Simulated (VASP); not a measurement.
**MoS: relaxation of cell and atoms with PBE**

Crystal: MoS.

```
Mo S
1.0
     3.00559    0.00000    0.00000
     0.00000    3.00559    0.00000
     0.00000    0.00000    3.00559
Mo S
1 1
Direct
  0.00000 0.00000 0.00000
  0.50000 0.50000 0.50000
```

```json
{
  "Program": "VASP 6.6.1",
  "Task": "relaxation of cell and atoms",
  "Functional": "PBE",
  "Potentials or basis": "VASP PAW PBE potentials, release 64 (Mo_sv, S)",
  "Cutoff": "600 eV",
  "k mesh": "14 × 14 × 14",
  "Occupations": "gaussian, width 0.1 eV",
  "Spin": "no spin polarisation",
  "Dipole correction": "no",
  "Further INCAR settings": "ALGO = Normal; EDIFF = 1e-06; IBRION = 2; EDIFFG = -0.01; NSW = 100; ISIF = 3"
}
```

```
Relaxed volume                        : 13.58 Å³/atom
Relaxed cell                          : a = 3.006 Å, b = 3.006 Å, c = 3.006 Å, α = 90.00°, β = 90.00°, γ = 90.00°
Space group after relaxing (to 0.1 Å) : Pm-3m (No. 221)
Energy gained by relaxing             : 0.0 meV/atom
Ionic steps                           : 3
Pressure after relaxing               : 0.0 GPa
Band gap on the k mesh                : zero (bands 10 and 11 overlap by 4.03 eV)
```

Final structure:
```yaml
crystal:
  lattice:
    - [3.00627, 0.00000, 0.00000]
    - [0.00000, 3.00627, 0.00000]
    - [0.00000, 0.00000, 3.00627]
  atoms:
    - { symbol: Mo, position: [0.00000, 0.00000, 0.00000] }
    - { symbol: S, position: [0.50000, 0.50000, 0.50000] }
```

Levels at points of the mesh, in eV from the Fermi level:
| k point | band 8 | band 9 | band 10 | band 11 | band 12 | band 13 |
| --- | --- | --- | --- | --- | --- | --- |
| (0.00, 0.00, 0.00) | -2.41 | -2.41 | -2.41 | 0.80 | 0.80 | 0.80 |
| (0.50, 0.00, 0.00) | -4.27 | -2.96 | 1.30 | 2.22 | 4.16 | 4.16 |
| (0.50, 0.50, 0.00) | -3.51 | -1.16 | -1.16 | -1.16 | 0.45 | 2.74 |
| (0.50, 0.50, 0.50) | -8.30 | 2.87 | 2.87 | 3.25 | 3.25 | 3.25 |

Run time: 20 s on 1 thread of Intel(R) Xeon(R) 6975P-C (Granite Rapids), with other jobs on the host, peak memory 0.18 GiB.
